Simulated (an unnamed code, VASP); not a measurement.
# TaTi: VASP beside the unnamed code

```xyz
2
Lattice="0.0000 2.6824 2.6824 2.6824 0.0000 2.6824 2.6824 2.6824 0.0000" Properties=species:S:1:pos:R:3 pbc="T T T"
Ti    0.0000    0.0000    0.0000
Ta    2.6824    2.6824    2.6824
```

Alike in both runs: task relaxation of cell and atoms; functional PBE; k mesh 18 × 18 × 18; occupations gaussian, width 0.1 eV; no spin polarisation.

|  | VASP | unnamed code |
| --- | --- | --- |
| version | VASP 6.6.1 | unnamed code |
| potentials or method | VASP PAW PBE potentials, release 64 (Ti_sv, Ta_pv) | scalar-relativistic, plane waves, PAW |
| plane-wave cutoff (eV) | 500 | 420 |
| valence electrons in the cell | 23 | 25 |

|  | VASP | unnamed code | unnamed code less VASP |
| --- | --- | --- | --- |
| gap on the k mesh at the Fermi level, each at its own relaxed structure (eV) | none | none | - |
| relaxed volume (Å³/atom) | 19.34 | 19.36 | +0.022 |
| relaxed length of the cell vector where the two differ most in proportion (Å) | 3.796 | 3.797 | +0.0014 |

A gap of «none» marks a metal or a gap that the smearing closes. VASP's potentials hold 23 valence electrons a cell and the unnamed code's 25, so a difference there can come from the potentials and not from the codes.

Spin-orbit coupling is off throughout.

Time and hardware:

|  | VASP | unnamed code |
| --- | --- | --- |
| wall time | not given | 30 s |
| run on | 1 core | 1 thread |
| processor | Intel Xeon 8481C | Arm Neoverse V1 |
| launch command | `mpirun -np 1 vasp_std > vasp.out` | `dft run input.yaml --threads 1 --pin off --max-ram 2560MiB --backend cpu --events-out ev --progress --plain --runs-dir out` |

Each run was timed once on a shared host, so it is rough. The unnamed code's time covers its whole relaxation, of 4 steps. The unnamed code was a development build. These times show the scale of the cost.
